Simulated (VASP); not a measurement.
A run of VASP 6.6.1 is set up as follows.

Contents of INCAR:

```
ALGO = Normal
EDIFF = 1E-6
ENCUT = 520
GGA = PE
ISIF = 2
ISMEAR = 0
LASPH = T
LCHARG = F
LREAL = F
LWAVE = F
NBANDS = 41
NELM = 80
PREC = Accurate
SIGMA = 0.2
```

The input KPOINTS:

```
k-points
0
Gamma
  8 4 4
```

Contents of POSCAR:

```
Si4Ru
1.0
    0.0000704555     -3.0060621697      0.0036796300
   -6.0119004274      0.0001559396      0.0019476927
    0.0023988494      0.0086769438     -8.2246233397
Si Ru
8 2
Direct
    0.4982531442      0.7495598421      0.1542896582
    0.4982686018      0.2499709953      0.1542684554
    0.5017090580      0.7500196062      0.8457322792
    0.5017472320      0.2504459002      0.8457151819
    1.0010867518      0.5001575293      0.6764098976
    1.0010929297      1.0001413183      0.6766888228
    0.9989115239      0.9998632607      0.3233164306
    0.9989183482      0.4998414772      0.3235774077
    0.5000051448      0.7500643587      0.4999988531
    0.5000072653      0.2499357120      0.5000030135
```

Potentials or basis: VASP PAW PBE potentials, release 64 (Si, Ru_pv).

Launch:

```bash
$ cat potpaw_PBE.64/Si/POTCAR potpaw_PBE.64/Ru_pv/POTCAR > POTCAR
$ mpirun -np 1 vasp_std > vasp.out
```

**Question.** Estimate the pressure.

**Answer.** -0.1 GPa.

**Question.** Estimate the largest force.

**Answer.** 0.007 eV/Å.

**Question.** What does it give for the band gap on the k mesh?

**Answer.** Zero (bands 30 and 31 overlap by 2.63 eV).

Forces on the atoms (eV/Å):
```
Si  -0.001 -0.002 -0.004
Si   0.000 -0.002 -0.004
Si   0.000  0.001  0.004
Si   0.000  0.002  0.004
Si   0.000  0.001 -0.007
Si   0.000  0.001 -0.006
Si   0.000 -0.001  0.006
Si   0.000 -0.001  0.007
Ru   0.000  0.000  0.000
Ru   0.000  0.000  0.000
```

Run time: the PBE single point behind this (10 atoms in its input) needed 4 min of wall time on one MPI rank of AMD EPYC 9R45 (Zen 5). The host was shared, so the time is rough.
